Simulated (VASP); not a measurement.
# Mn (P6/mmm) in VASP: further runs, part 2 of 2

VASP 6.6.1. Earlier steps stand in the parts before.

### 4 Single point, r2SCAN (10.07 Å³/atom)

This run uses another cell than the first one, of 10.07 Å³/atom.

POSCAR reads:

```
Mn
1.0
    3.8229376209      0.0000000000      0.0000000000
   -1.9114688104      3.3107610968      0.0000000000
    0.0000000000      0.0000000000      2.3863935568
Mn
3
Direct
    0.0000000000      0.0000000000      0.0000000000
    0.3333333333      0.6666666667      0.5000000000
    0.6666666667      0.3333333333      0.5000000000
```

INCAR.step1 reads:

```
ALGO     = Normal         # electronic algorithm
EDIFF    = 1E-4           # SCF threshold, eV
ENCUT    = 520            # plane-wave cutoff, eV
GGA      = PE             # functional
ISMEAR   = -1             # smearing method
LASPH    = True           # aspherical terms in the spheres
LCHARG   = False          # write CHGCAR
LREAL    = False          # projectors in reciprocal space
LWAVE    = True           # write WAVECAR
NBANDS   = 26             # bands
NELM     = 100            # most SCF steps
PREC     = Accurate       # precision mode
SIGMA    = 0.1            # smearing width, eV
```

INCAR.step2 reads:

```
ALGO     = Normal         # electronic algorithm
EDIFF    = 1E-6           # SCF threshold, eV
ENCUT    = 520            # plane-wave cutoff, eV
ISIF     = 2              # what is computed and relaxed
ISMEAR   = -1             # smearing method
ISTART   = 1            
LASPH    = True           # aspherical terms in the spheres
LCHARG   = False          # write CHGCAR
LMIXTAU  = True         
LREAL    = False          # projectors in reciprocal space
LWAVE    = False          # write WAVECAR
METAGGA  = R2SCAN         # meta-GGA
NBANDS   = 26             # bands
NELM     = 100            # most SCF steps
PREC     = Accurate       # precision mode
SIGMA    = 0.1            # smearing width, eV
```

KPOINTS reads:

```
k-points
0
Gamma
  11 11 15
```

Potentials or basis: VASP PAW PBE potentials, release 64 (Mn_pv).

Run with:

```sh
> cat potpaw_PBE.64/Mn_pv/POTCAR > POTCAR
> cp INCAR.step1 INCAR
> mpirun -np 1 vasp_std > vasp.out
> cp INCAR.step2 INCAR
> mpirun -np 1 vasp_std > vasp.out
```

OUTCAR:

```text
EDIFF = 1E-6
   ENCUT = 520
   ISIF = 2
   ISMEAR = -1
   ISTART = 1
   LASPH = True
   LREAL = False
   METAGGA = R2SCAN
   NELM = 100
   PREC = Accurate

 ion  position               nearest neighbor table
   1  0.000  0.000  0.000-   2 2.51   3 2.51   2 2.51   3 2.51   2 2.51   2 2.51   3 2.51   3 2.51
                             3 2.51   3 2.51   2 2.51   2 2.51
   2  0.333  0.667  0.500-   3 2.21   3 2.21   3 2.21   1 2.51   1 2.51   1 2.51   1 2.51   1 2.51
                             1 2.51
   3  0.667  0.333  0.500-   2 2.21   2 2.21   2 2.21   1 2.51   1 2.51   1 2.51   1 2.51   1 2.51
                             1 2.51

  LATTYP: Found a hexagonal cell.
 ALAT       =     3.8229376209
 C/A-ratio  =     0.6242303154

  Lattice vectors:

 A1 = (   3.8229376209,   0.0000000000,   0.0000000000)
 A2 = (  -1.9114688104,   3.3107610968,   0.0000000000)
 A3 = (   0.0000000000,   0.0000000000,   2.3863935568)

Analysis of symmetry for initial positions (statically):
=====================================================================
 Subroutine PRICEL returns:
 Original cell was already a primitive cell.

 Routine SETGRP: Setting up the symmetry group for a
 hexagonal supercell.

 Subroutine GETGRP returns: Found 24 space group operations
 (whereof 24 operations were pure point group operations)
 out of a pool of 24 trial point group operations.

The static configuration has the point symmetry D_6h.

Analysis of symmetry for dynamics (positions and initial velocities):
=====================================================================
 Subroutine PRICEL returns:
 Original cell was already a primitive cell.

 Routine SETGRP: Setting up the symmetry group for a
 hexagonal supercell.

 Subroutine GETGRP returns: Found 24 space group operations
 (whereof 24 operations were pure point group operations)
 out of a pool of 24 trial point group operations.

The dynamic configuration has the point symmetry D_6h.

 Subroutine INISYM returns: Found 24 space group operations
 (whereof 24 operations are pure point group operations),
 and found     1 'primitive' translations

----------------------------------------------------------------------------------------

                                     Primitive cell

  volume of cell :      30.2042

  direct lattice vectors                    reciprocal lattice vectors
     3.822937621  0.000000000  0.000000000     0.261578948  0.151022676  0.000000000
    -1.911468810  3.310761097  0.000000000     0.000000000  0.302045352  0.000000000
     0.000000000  0.000000000  2.386393557     0.000000000  0.000000000  0.419042365

  length of vectors
     3.822937621  3.822937621  2.386393557     0.302045352  0.302045352  0.419042365

  position of ions in fractional coordinates (direct lattice)
     0.000000000  0.000000000  0.000000000
     0.333333333  0.666666667  0.500000000
     0.666666667  0.333333333  0.500000000

  ion indices of the primitive-cell ions
   primitive index   ion index
                 1           1
                 2           2
                 3           3

----------------------------------------------------------------------------------------

 KPOINTS: k-points

Automatic generation of k-mesh.
 Grid dimensions read from file:
 generate k-points for:   11   11   15

 Generating k-lattice:

  Cartesian coordinates                     Fractional coordinates (reciprocal lattice)
     0.023779904  0.013729334  0.000000000     0.090909091  0.000000000  0.000000000
     0.000000000  0.027458668  0.000000000     0.000000000  0.090909091  0.000000000
     0.000000000  0.000000000  0.027936158     0.000000000  0.000000000  0.066666667

  Length of vectors
     0.027458668  0.027458668  0.027936158

  Shift w.r.t. Gamma in fractional coordinates (k-lattice)
     0.000000000  0.000000000  0.000000000

 Subroutine IBZKPT returns following result:
 ===========================================

 Found    128 irreducible k-points:

 Following reciprocal coordinates:
            Coordinates               Weight
  0.000000  0.000000  0.000000      1.000000
  0.090909  0.000000  0.000000      6.000000
  0.181818  0.000000  0.000000      6.000000
  0.272727  0.000000  0.000000      6.000000
  0.363636  0.000000  0.000000      6.000000
  0.454545  0.000000  0.000000      6.000000
[... 16 lines left out ...]
  0.090909  0.090909  0.066667     12.000000
  0.181818  0.090909  0.066667     24.000000
 [... further k-points ...]
   k-points           NKPTS =    128   k-points in BZ     NKDIM =    128   number of bands    NBANDS=     26
   number of dos      NEDOS =    301   number of ions     NIONS =      3
   total plane-waves  NPLWV =  14112
   dimension x,y,z NGX =    28 NGY =   28 NGZ =   18
   dimension x,y,z NGXF=    56 NGYF=   56 NGZF=   36
   ions per type =               3
   NGX,Y,Z   is equivalent  to a cutoff of  12.18, 12.18, 12.54 a.u.
   NGXF,Y,Z  is equivalent  to a cutoff of  24.35, 24.35, 25.08 a.u.
 SYSTEM =  unknown system
   PREC   = accura    normal or accurate (medium, high low for compatibility)
   ISTART =      1    job   : 0-new  1-cont  2-samecut
   ICHARG =      0    charge: 1-file 2-atom 10-const
   ISPIN  =      1    spin polarized calculation?
   LNONCOLLINEAR =      F non collinear calculations
   LSORBIT =      F    spin-orbit coupling
   LASPH  =      T    aspherical Exc in radial PAW
   ENCUT  =  520.0 eV  38.22 Ry    6.18 a.u.   7.11  7.11  4.44*2*pi/ulx,y,z
   NELM   =    100;   NELMIN=  2; NELMDL=  0     # of ELM steps
   EDIFF  = 0.1E-05   stopping-criterion for ELM
   LREAL  =      F    real-space projection
[... 7 lines left out ...]
   TEBEG  =    0.0;   TEEND  =   0.0 temperature during run
   PSTRESS=    0.0 pullay stress
   NELECT =      39.0000    total number of electrons
   NUPDOWN=      -1.0000    fix difference up-down
   EMIN   =  10.00;   EMAX   =-10.00  energy-range for DOS
   EFERMI =   0.00;   METHOD = LEGACY
   ISMEAR =    -1;   SIGMA  =   0.10  broadening in eV -4-tet -1-fermi 0-gaus
   EFERMI_NEDOS =   21; number of points for ismear=-14 and -15
   IALGO  =     38    algorithm
   IMIX   =      4    mixing-type and parameters
     AMIX     =   0.40;   BMIX     =  1.00
     AMIX_MAG =   1.60;   BMIX_MAG =  1.00
  volume/ion in A,a.u.               =      10.07        67.94
  Fermi-wavevector in a.u.,A,eV,Ry     =   1.782682  3.368781 43.238727  3.177957
  Thomas-Fermi vector in A             =   2.847022
   LORBIT       =      0    0 simple, 1 ext, 2 COOP (PROOUT), +10 PAW based schemes
   METAGGA = R2SCAN    functional components
   LHFCALC =     F    Hartree Fock is set to
   AEXX    =    0.0000 exact exchange contribution
   IVDW    =     0    specifies the selected vdW correction
   LEPSILON=     F    determine dielectric tensor
   LRPA    =     F    only Hartree local field effects (RPA)
 non-spin polarized calculation
  energy-cutoff  :      520.00
  volume of cell :       30.20
 maximum number of plane-waves:       828
   NGX = 15   NGY = 15   NGZ =  9

 number of electron      39.0000009 magnetization

 Free energy of the ion-electron system (eV)
  ---------------------------------------------------
  ext. energy  EPLUGINS =         0.00000000
  ---------------------------------------------------
  free energy    TOTEN  =       -42.70463151 eV

  energy without entropy =      -42.60330414  energy(sigma->0) =      -42.65396782

 E-fermi :  11.2925     XC(G=0): -15.8387

 val. band max:       11.2862198385   @ k =   0.0000   0.0000   0.0000
 cond. band min:      11.2956736719   @ k =   0.1818   0.0909   0.0000
 fundamental gap:      0.0094538334
 Fermi energy:        11.2924957571

 k-point     1 :       0.0000    0.0000    0.0000
  band No.  band energies     occupation
      1     -38.8838      2.00000
      2     -38.8836      2.00000
      3     -38.4676      2.00000
      4     -38.4674      2.00000
      5     -38.2880      2.00000
      6     -38.0606      2.00000
[... 18 lines left out ...]
     25      13.5503      0.00000
     26      20.8085      0.00000

 k-point     2 :       0.0909    0.0000    0.0000
  band No.  band energies     occupation
      1     -38.9054      2.00000
      2     -38.8880      2.00000
      3     -38.4405      2.00000
      4     -38.4353      2.00000
      5     -38.2824      2.00000
      6     -38.0637      2.00000
[... 18 lines left out ...]
     25      13.5331      0.00000
[... 608 lines left out ...]
     25      13.4552      0.00000
     26      18.0258      0.00000

 k-point    24 :       0.1818    0.0909    0.0667
  band No.  band energies     occupation
      1     -38.9739      2.00000
      2     -38.8764      2.00000
      3     -38.3210      2.00000
      4     -38.3124      2.00000
      5     -38.2596      2.00000
      6     -38.1236      2.00000
[... 18 lines left out ...]
     25      13.3917      0.00000
     26      16.4384      0.00000

 [... further k-points ...]
[... 5 lines left out ...]
  --------------------------------------------------------------------------------------
  -------------------------------------------------------------------------------------
  Total        2.6055973      2.6055973      2.5991732      0.0000000      0.0000000      0.0000000
  in kB      138.2135927    138.2135927    137.8728263      0.0000000      0.0000000      0.0000000
  external PRESSURE =     138.1000039 kB  Pullay stress =       0.0000000 kB

 VOLUME and BASIS-vectors are now :
 -----------------------------------------------------------------------------
  energy-cutoff  :      520.00
  volume of cell :       30.20
      direct lattice vectors                 reciprocal lattice vectors
     3.822937621  0.000000000  0.000000000     0.261578948  0.151022676  0.000000000
    -1.911468810  3.310761097  0.000000000     0.000000000  0.302045352  0.000000000
     0.000000000  0.000000000  2.386393557     0.000000000  0.000000000  0.419042365

 POSITION                                       TOTAL-FORCE (eV/Angst)
 -----------------------------------------------------------------------------------
      0.00000      0.00000      0.00000        -0.000000      0.000000      0.000000
     -0.00000      2.20717      1.19320        -0.000000     -0.000000      0.000000
      1.91147      1.10359      1.19320         0.000000      0.000000      0.000000
 -----------------------------------------------------------------------------------
    total drift:                               -0.000000      0.000000     -0.000000

  FREE ENERGIE OF THE ION-ELECTRON SYSTEM (eV)
  ---------------------------------------------------
  free  energy   TOTEN  =       -42.7046315068 eV

  energy  without entropy=      -42.6033041412  energy(sigma->0) =      -42.65396782
```

Run time: 6.5 min. Hardware: 1 thread of Intel Xeon 8259CL, shared host; peak memory 0.2 GiB.

Results:

```
Free energy            : -42.7046 eV
Pressure               : 13.8 GPa
Band gap on the k mesh : zero (an odd number of electrons rules out a gap without spin polarisation)
```

Levels at points of the mesh, in eV from the Fermi level:
```csv
k point,band 17,band 18,band 19,band 20,band 21,band 22
"(0.00, 0.00, 0.00)",-1.33,-0.64,-0.63,-0.01,-0.01,0.07
```

Caveat: the cell stands under pressure; the PAW data sets were made with another functional, which shifts forces and pressure a little; the run has no spin polarisation.

### 5 Summary

```csv
cell,gap on the mesh (eV),pressure (GPa)
"a = 3.714, b = 3.714, c = 2.318 Å, angles 90.0, 90.0, 120.0°, 3 atoms",none,51.3
"a = 3.769, b = 3.769, c = 2.353 Å, angles 90.0, 90.0, 120.0°, 3 atoms",none,30.5
"a = 3.823, b = 3.823, c = 2.386 Å, angles 90.0, 90.0, 120.0°, 3 atoms",none,13.8
```

Alike in all rows: task single point; level r2SCAN; potentials or basis VASP PAW PBE potentials, release 64 (Mn_pv); no spin polarisation; k mesh 11 × 11 × 15; cutoff (eV) 520; smearing fermi-dirac 0.1 eV.

Caveats: the cell stands under pressure; the PAW data sets were made with another functional, which shifts forces and pressure a little; the run has no spin polarisation.

Total energies depend on the potentials used, so only differences within one code and one set of settings carry meaning.
